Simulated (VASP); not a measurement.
# In2O3 (R-3c) in VASP: further runs, part 2 of 2

VASP 6.6.1. Earlier steps stand in the parts before.

**3. Single point, PBE**

This run uses another cell than the first one, of 13.29 Å³/atom.

Input file INCAR:

```
ALGO = Normal
EDIFF = 1E-6
ENCUT = 600
GGA = PE
GGA_COMPAT = False
ISIF = 2
ISMEAR = 0
LASPH = True
LCHARG = False
LREAL = False
LWAVE = False
NBANDS = 55
NELM = 120
PREC = Accurate
SIGMA = 0.1
```

Input file KPOINTS:

```
k-points
0
Gamma
  6 6 6
```

Input file POSCAR:

```
In2O3
1.0
    2.7886352444      1.6100193090      4.9319192883
   -2.7886352444      1.6100193090      4.9319192883
    0.0000000000     -3.2200386181      4.9319192883
In O
4 6
Direct
    0.3565900010      0.3565900010      0.3565900010
    0.1434099990      0.1434099990      0.1434099990
    0.6434099990      0.6434099990      0.6434099990
    0.8565900010      0.8565900010      0.8565900010
    0.5468043766      0.9531956234      0.2500000000
    0.2500000000      0.5468043766      0.9531956234
    0.9531956234      0.2500000000      0.5468043766
    0.4531956234      0.0468043766      0.7500000000
    0.7500000000      0.4531956234      0.0468043766
    0.0468043766      0.7500000000      0.4531956234
```

Potentials or basis: VASP PAW PBE potentials, release 64 (In_d, O).

Command:

```console
> cat potpaw_PBE.64/In_d/POTCAR potpaw_PBE.64/O/POTCAR > POTCAR
> mpirun -np 1 vasp_std > vasp.out
```

OUTCAR:

```text
EDIFF = 1E-6
   ENCUT = 600
   GGA = PE
   ISIF = 2
   ISMEAR = 0
   LASPH = True
   LREAL = False
   NELM = 120
   PREC = Accurate

 ion  position               nearest neighbor table
   1  0.357  0.357  0.357-  10 2.16   9 2.16   8 2.16   7 2.29   5 2.29   6 2.29   2 3.15   3 3.29
                             3 3.29   3 3.29   2 3.68   2 3.68   2 3.68
   2  0.143  0.143  0.143-   9 2.16  10 2.16   8 2.16   6 2.29   5 2.29   7 2.29   1 3.15   4 3.29
                             4 3.29   4 3.29   1 3.68   1 3.68   1 3.68
   3  0.643  0.643  0.643-   7 2.16   6 2.16   5 2.16  10 2.29   8 2.29   9 2.29   4 3.15   1 3.29
                             1 3.29   1 3.29   4 3.68   4 3.68   4 3.68
   4  0.857  0.857  0.857-   6 2.16   7 2.16   5 2.16   9 2.29   8 2.29  10 2.29   3 3.15   2 3.29
                             2 3.29   2 3.29   3 3.68   3 3.68   3 3.68
   5  0.547  0.953  0.250-   3 2.16   4 2.16   1 2.29   2 2.29
   6  0.250  0.547  0.953-   4 2.16   3 2.16   2 2.29   1 2.29
   7  0.953  0.250  0.547-   3 2.16   4 2.16   1 2.29   2 2.29
   8  0.453  0.047  0.750-   1 2.16   2 2.16   3 2.29   4 2.29
   9  0.750  0.453  0.047-   2 2.16   1 2.16   4 2.29   3 2.29
  10  0.047  0.750  0.453-   1 2.16   2 2.16   3 2.29   4 2.29

  LATTYP: Found a trigonal (rhomboedric) cell.
 ALAT       =     5.8900319666
 COS(alpha) =     0.5516903205

  Lattice vectors:

 A1 = (   2.7886352444,   1.6100193090,   4.9319192883)
 A2 = (  -2.7886352444,   1.6100193090,   4.9319192883)
 A3 = (   0.0000000000,  -3.2200386181,   4.9319192883)

Analysis of symmetry for initial positions (statically):
=====================================================================
 Subroutine PRICEL returns:
 Original cell was already a primitive cell.

 Routine SETGRP: Setting up the symmetry group for a
 trigonal (rhombohedral) supercell.

 Subroutine GETGRP returns: Found 12 space group operations
 (whereof  6 operations were pure point group operations)
 out of a pool of 12 trial point group operations.

The static configuration has the point symmetry S_6 .
 The point group associated with its full space group is D_3d.

Analysis of symmetry for dynamics (positions and initial velocities):
=====================================================================
 Subroutine PRICEL returns:
 Original cell was already a primitive cell.

 Routine SETGRP: Setting up the symmetry group for a
 trigonal (rhombohedral) supercell.

 Subroutine GETGRP returns: Found 12 space group operations
 (whereof  6 operations were pure point group operations)
 out of a pool of 12 trial point group operations.

The dynamic configuration has the point symmetry S_6 .
 The point group associated with its full space group is D_3d.

 Subroutine INISYM returns: Found 12 space group operations
 (whereof  6 operations are pure point group operations),
 and found     1 'primitive' translations

----------------------------------------------------------------------------------------

                                     Primitive cell

  volume of cell :     132.8587

  direct lattice vectors                    reciprocal lattice vectors
     2.788635244  1.610019309  4.931919288     0.179299175  0.103518427  0.067586940
    -2.788635244  1.610019309  4.931919288    -0.179299175  0.103518427  0.067586940
     0.000000000 -3.220038618  4.931919288     0.000000000 -0.207036854  0.067586940

  length of vectors
     5.890031967  5.890031967  5.890031967     0.217789471  0.217789471  0.217789471
[... 81 lines left out ...]
   total plane-waves  NPLWV = 110592
   dimension x,y,z NGX =    48 NGY =   48 NGZ =   48
   dimension x,y,z NGXF=    96 NGYF=   96 NGZF=   96
   ions per type =               4   6
   NGX,Y,Z   is equivalent  to a cutoff of  13.55, 13.55, 13.55 a.u.
   NGXF,Y,Z  is equivalent  to a cutoff of  27.10, 27.10, 27.10 a.u.
 SYSTEM =  unknown system
   PREC   = accura    normal or accurate (medium, high low for compatibility)
   ISTART =      0    job   : 0-new  1-cont  2-samecut
   ICHARG =      2    charge: 1-file 2-atom 10-const
   ISPIN  =      1    spin polarized calculation?
   LNONCOLLINEAR =      F non collinear calculations
   LSORBIT =      F    spin-orbit coupling
   LASPH  =      T    aspherical Exc in radial PAW
   ENCUT  =  600.0 eV  44.10 Ry    6.64 a.u.  11.76 11.76 11.76*2*pi/ulx,y,z
   NELM   =    120;   NELMIN=  2; NELMDL= -5     # of ELM steps
   EDIFF  = 0.1E-05   stopping-criterion for ELM
   LREAL  =      F    real-space projection
   EDIFFG = 0.1E-04   stopping-criterion for IOM
   NSW    =      0    number of steps for IOM
   IBRION =     -1    ionic relax: 0-MD 1-quasi-New 2-CG
   NFREE  =      0    steps in history (QN), initial steepest desc. (CG)
   ISIF   =      2    stress and relaxation
   ISYM   =      2    0-nonsym 1-usesym 2-fastsym
   POTIM  = 0.5000    time-step for ionic-motion
   TEBEG  =    0.0;   TEEND  =   0.0 temperature during run
   PSTRESS=    0.0 pullay stress
   NELECT =      88.0000    total number of electrons
   NUPDOWN=      -1.0000    fix difference up-down
   EMIN   =  10.00;   EMAX   =-10.00  energy-range for DOS
   EFERMI =   0.00;   METHOD = LEGACY
   ISMEAR =     0;   SIGMA  =   0.10  broadening in eV -4-tet -1-fermi 0-gaus
   EFERMI_NEDOS =   21; number of points for ismear=-14 and -15
   IALGO  =     38    algorithm
   IMIX   =      4    mixing-type and parameters
     AMIX     =   0.40;   BMIX     =  1.00
     AMIX_MAG =   1.60;   BMIX_MAG =  1.00
  volume/ion in A,a.u.               =      13.29        89.66
  Fermi-wavevector in a.u.,A,eV,Ry     =   1.427050  2.696733 27.707862  2.036470
  Thomas-Fermi vector in A             =   2.547261
   LORBIT       =      0    0 simple, 1 ext, 2 COOP (PROOUT), +10 PAW based schemes
   GGA     = PE    functional components
   LHFCALC =     F    Hartree Fock is set to
   AEXX    =    0.0000 exact exchange contribution
   IVDW    =     0    specifies the selected vdW correction
   LEPSILON=     F    determine dielectric tensor
   LRPA    =     F    only Hartree local field effects (RPA)
 non-spin polarized calculation
 Gauss-broadening in eV      SIGMA  =   0.10
  energy-cutoff  :      600.00
  volume of cell :      132.86
 maximum number of plane-waves:      4450
   NGX = 23   NGY = 23   NGZ = 23

 number of electron      88.0000006 magnetization

 Free energy of the ion-electron system (eV)
  ---------------------------------------------------
  ext. energy  EPLUGINS =         0.00000000
  ---------------------------------------------------
  free energy    TOTEN  =       -55.48811236 eV

  energy without entropy =      -55.48811236  energy(sigma->0) =      -55.48811236

 E-fermi :   5.5314     XC(G=0): -10.9556

 val. band max:        5.0194268853   @ k =  -0.1667   0.1667   0.0000
 cond. band min:       5.9675348808   @ k =   0.0000   0.0000   0.0000
 fundamental gap:      0.9481079955
 Fermi energy:         5.5313963278

 k-point     1 :       0.0000    0.0000    0.0000
  band No.  band energies     occupation
      1     -12.3088      2.00000
      2     -11.5145      2.00000
      3     -11.5145      2.00000
      4     -11.3158      2.00000
      5     -11.3158      2.00000
      6     -11.2386      2.00000
[... 1381 lines left out ...]
     54      15.3732      0.00000
     55      15.9748      0.00000

 [... further k-points ...]

------------------------ aborting loop because EDIFF is reached ----------------------------------------

  FORCE on cell =-STRESS in cart. coord.  units (eV):
  Direction    XX          YY          ZZ          XY          YZ          ZX
  --------------------------------------------------------------------------------------
  -------------------------------------------------------------------------------------
  Total       -0.1019082     -0.1019082     -0.1034268      0.0000000      0.0000000      0.0000000
  in kB       -1.2289369     -1.2289369     -1.2472499      0.0000000      0.0000000      0.0000000
  external PRESSURE =      -1.2350412 kB  Pullay stress =       0.0000000 kB

 VOLUME and BASIS-vectors are now :
 -----------------------------------------------------------------------------
  energy-cutoff  :      600.00
  volume of cell :      132.86
      direct lattice vectors                 reciprocal lattice vectors
     2.788635244  1.610019309  4.931919288     0.179299175  0.103518427  0.067586940
    -2.788635244  1.610019309  4.931919288    -0.179299175  0.103518427  0.067586940
     0.000000000 -3.220038618  4.931919288     0.000000000 -0.207036854  0.067586940

 POSITION                                       TOTAL-FORCE (eV/Angst)
 -----------------------------------------------------------------------------------
      0.00000     -0.00000      5.27602        -0.000000     -0.000000      0.060624
      0.00000     -0.00000      2.12186        -0.000000      0.000000     -0.060624
      0.00000     -0.00000      9.51974        -0.000000      0.000000     -0.060624
      0.00000     -0.00000     12.67390        -0.000000     -0.000000      0.060624
     -1.13328      1.61002      8.63086         0.000332     -0.000000     -0.000000
     -0.82768     -1.78646      8.63086        -0.000166      0.000288      0.000000
      1.96096      0.17644      8.63086        -0.000166     -0.000288      0.000000
      1.13328     -1.61002      6.16490        -0.000332     -0.000000     -0.000000
      0.82768      1.78646      6.16490         0.000166     -0.000288      0.000000
     -1.96096     -0.17644      6.16490         0.000166      0.000288      0.000000
 -----------------------------------------------------------------------------------
    total drift:                                0.000000     -0.000000      0.000000

  FREE ENERGIE OF THE ION-ELECTRON SYSTEM (eV)
  ---------------------------------------------------
  free  energy   TOTEN  =       -55.4881123619 eV

  energy  without entropy=      -55.4881123619  energy(sigma->0) =      -55.48811236
```

Wall time 6.7 min (1 thread of Oxide Virtual Turin-like, shared host); peak memory 0.39 GiB.

What came out:

```
Free energy            : -55.4881 eV
Pressure               : -0.1 GPa
Largest force          : 0.061 eV/Å
Band gap on the k mesh : 0.95 eV (least direct gap 1.02 eV)
```

Forces on the atoms (eV/Å):
```
In   0.000  0.000  0.061
In   0.000  0.000 -0.061
In   0.000  0.000 -0.061
In   0.000  0.000  0.061
O    0.000  0.000  0.000
O    0.000  0.000  0.000
O    0.000  0.000  0.000
O    0.000  0.000  0.000
O    0.000  0.000  0.000
O    0.000  0.000  0.000
```

Caveat: spin-orbit coupling is left out, which moves the levels of the heavy elements. A k mesh can miss the band edges.
